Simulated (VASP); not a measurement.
Al2N3:

```
CELL_PARAMETERS angstrom
3.25759 0.00000 0.00000
-1.62879 2.82115 0.00000
0.00000 0.00000 15.69899
ATOMIC_POSITIONS crystal
Al 0.66667 0.33333 0.43136
Al 0.33333 0.66667 0.30030
Al 0.33333 0.66667 0.56864
Al 0.66667 0.33333 0.69970
N 0.00000 0.00000 0.96491
N 0.00000 0.00000 0.03509
N 0.33333 0.66667 0.43261
N 0.66667 0.33333 0.29427
N 0.66667 0.33333 0.56739
N 0.33333 0.66667 0.70573
```

Base run:

```yaml
Program: VASP 6.6.1
Functional: PBE
Potentials_or_basis: VASP PAW PBE potentials, release 64 (Al, N)
Cutoff: 520 eV
k_mesh: 12 × 12 × 2
Occupations: gaussian, width 0.02 eV
Spin: no spin polarisation
```

Its results: band gap on the k mesh 1.86 eV (least direct gap 2.37 eV); pressure 0.5 GPa; largest force 1.761 eV/Å.

**Question.** The run is repeated on the same cell with these changes: functional from PBE to r2SCAN. What comes out?

**Answer.** Band gap on the k mesh 2.23 eV (least direct gap 2.78 eV); pressure -3.0 GPa; largest force 0.863 eV/Å.

Caveats: the standard files for N, O and F lose accuracy on very short bonds; forces of over 1 eV/Å act on the atoms, so gaps and moduli don't describe the material at rest (at least some runs); the cell stands under tension (at least some runs); the PAW data sets were made with another functional, which shifts forces and pressure a little (at least some runs).

A k mesh can miss the band edges.

Wall times with 10 atoms in the input: PBE single point, 1.7 min; r2SCAN single point, 5.2 min. They ran on one MPI rank of Intel Xeon 6975P-C (Granite Rapids). Launch command: `mpirun -np 1 vasp_std > vasp.out`. The times give a sense of scale, and aren't a controlled comparison. The hosts were shared with other jobs.
